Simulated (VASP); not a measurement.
Input of a VASP 6.6.1 run:

INCAR

```
SYSTEM = AlGa14P16
ALGO = Normal
EDIFF = 1E-6
ENCUT = 400
GGA = PE
GGA_COMPAT = .FALSE.
ISIF = 2
ISMEAR = -1
LASPH = .TRUE.
LCHARG = .FALSE.
LREAL = Auto
LWAVE = .FALSE.
NBANDS = 154
NELECT = 268.0
NELM = 120
PREC = Accurate
SIGMA = 0.01
```

File KPOINTS:

```
k-points
0
G
  1 1 1
  0 0 0
```

The input POSCAR:

```
AlGa14P16
1.0
   -5.4516250000      5.4516250000     -5.4516250000
    5.4516250000      5.4516250000      5.4516250000
    5.4516250000     -5.4516250000     -5.4516250000
Al Ga P
1 14 16
Direct
    0.2534118726      0.4898631142      0.2537695641
   -0.0010052966      0.2345230092      0.7458972325
   -0.0006197235      0.4965918419      0.4991216380
   -0.0016970169      0.7429017036      0.2364252860
    0.2368877170     -0.0041716002      0.7450048380
    0.2518552725      0.2502877582      0.4915432555
    0.2363209135      0.7426756242     -0.0012620090
    0.4985073258     -0.0031172357      0.4987263431
    0.4911880403      0.2504957696      0.2519546007
    0.4989646206      0.4965728567     -0.0003171531
    0.5071750166      0.7576160319      0.7606857588
    0.7445048036     -0.0042646000      0.2371615803
    0.7460218742      0.2343854355     -0.0005983537
    0.7602421296      0.5037074267      0.7606920872
    0.7606258684      0.7575200055      0.5077374177
   -0.0007251049     -0.0037528260      0.7683793364
   -0.0021355101      0.2453716094      0.4964528925
    0.0006587027      0.4943611309      0.2484702268
   -0.0024367047      0.7652960356     -0.0023361842
    0.2476901841     -0.0038164767      0.4963019283
    0.2336562034      0.2331310389      0.2340030725
    0.2482309403      0.4941156077      0.0009349506
    0.2475063857      0.7469790200      0.7496389609
    0.4959402013     -0.0035974595      0.2479801894
    0.4964970078      0.2453684910     -0.0019009928
    0.5013203403      0.4982872079      0.7513179098
    0.5001248252      0.7477982253      0.5003283425
    0.7680057781     -0.0041692156     -0.0004882031
    0.7492631096      0.2440646596      0.7495448605
    0.7510334075      0.4981291817      0.5017259991
    0.7493323550      0.7470044253      0.2479924793
```

Potentials or basis: VASP PAW PBE potentials, release 64 (Al, Ga_d, P).

The run is started by

```bash
$ cat potpaw_PBE.64/Al/POTCAR potpaw_PBE.64/Ga_d/POTCAR potpaw_PBE.64/P/POTCAR > POTCAR
$ mpirun -np 1 vasp_gam > vasp.out
```

(1) Predict the largest force.

Results:

(1) 0.025 eV/Å.

Caveat: the k points lie up to 0.81 Å⁻¹ apart, too coarse for converged energies, forces and pressures; the cell carries a net charge on a neutralising background, which shifts energy and pressure.

Timing: the PBE single point behind this (31 atoms in its input) took 2.8 min on one MPI rank of Intel Xeon 8481C. The host was shared, so the time is rough.
